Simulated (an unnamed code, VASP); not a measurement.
BaO: VASP beside the unnamed code

INCAR

```
SYSTEM = BaO
PREC     = Accurate       ! precision mode
ENCUT    = 600            ! plane-wave cutoff, eV
EDIFF    = 1E-6           ! SCF threshold, eV
ISMEAR   = 0              ! smearing method
SIGMA    = 0.02           ! smearing width, eV
LREAL    = .False.        ! projectors in reciprocal space
LASPH    = .True.         ! aspherical terms in the spheres
NELM     = 120            ! most SCF steps
ALGO     = Normal         ! electronic algorithm
ISIF     = 2              ! what is computed and relaxed
LWAVE    = .False.        ! write WAVECAR
LCHARG   = .True.         ! write CHGCAR
GGA      = PS             ! functional
LELF     = .True.         ! ELF
LVHAR    = .True.       
NBANDS   = 15             ! bands
GGA_COMPAT= .False.
```

KPOINTS

```
regular mesh
0
Gamma
  10 10 10
  0 0 0
```

The input POSCAR:

```
BaO
1.0
    0.0000000000      2.7500000000      2.7500000000
    2.7500000000      0.0000000000      2.7500000000
    2.7500000000      2.7500000000      0.0000000000
Ba O
1 1
Direct
    0.0000000000      0.0000000000      0.0000000000
    0.5018181818      0.5018181818      0.4981818182
```

Input for the unnamed code:

```yaml
crystal:
  lattice:
    - [0.0, 2.75, 2.75]
    - [2.75, 0.0, 2.75]
    - [2.75, 2.75, 0.0]
  atoms:
    - { symbol: Ba, position: [0.0, 0.0, 0.0] }
    - { symbol: O, position: [0.5018181818, 0.5018181818, 0.4981818182] }
hamiltonian:
  xc: pbesol
kpoints:
  mp_grid: { grid: [10, 10, 10] }
scf:
  occupations: { method: gaussian, width: 0.02 }
  convergence: { dr2_threshold: 1.0e-11 }
basis:
  ecutwfc: 600
output:
  forces: true
```

Alike in both runs: task single point; functional PBEsol; k mesh 10 × 10 × 10; occupations gaussian, width 0.02 eV; no spin polarisation.

|  | VASP | unnamed code |
| --- | --- | --- |
| version | VASP 6.6.1 | unnamed code |
| potentials or method | VASP PAW PBE potentials, release 64 (Ba_sv, O) | scalar-relativistic, plane waves, PAW |
| plane-wave cutoff (eV) | 600 | 600 |
| valence electrons in the cell | 16 | 16 |

```tsv
	VASP	unnamed code	unnamed code less VASP
rms of the force components (eV/Å)	0.004	0.002	-0.0021
```

VASP's potentials were made for PBE, not for PBEsol. Atom by atom the forces differ by 0.002 eV/Å (rms over components). The functional is the same, so the differences come from potentials, cutoffs and numerics.

Neither program's run includes spin-orbit coupling.

Run times:

- unnamed code: 8.3 s of wall time on 2 threads of an Arm Neoverse N1, started by `dft run input.yaml --threads 2 --pin off --max-ram 4096MiB --backend cpu --events-out ev --progress --plain --runs-dir out`.

Each time is that of a single run on a host shared with other jobs, which can slow it. A time includes anything else that the run computed. The unnamed code was a development build.
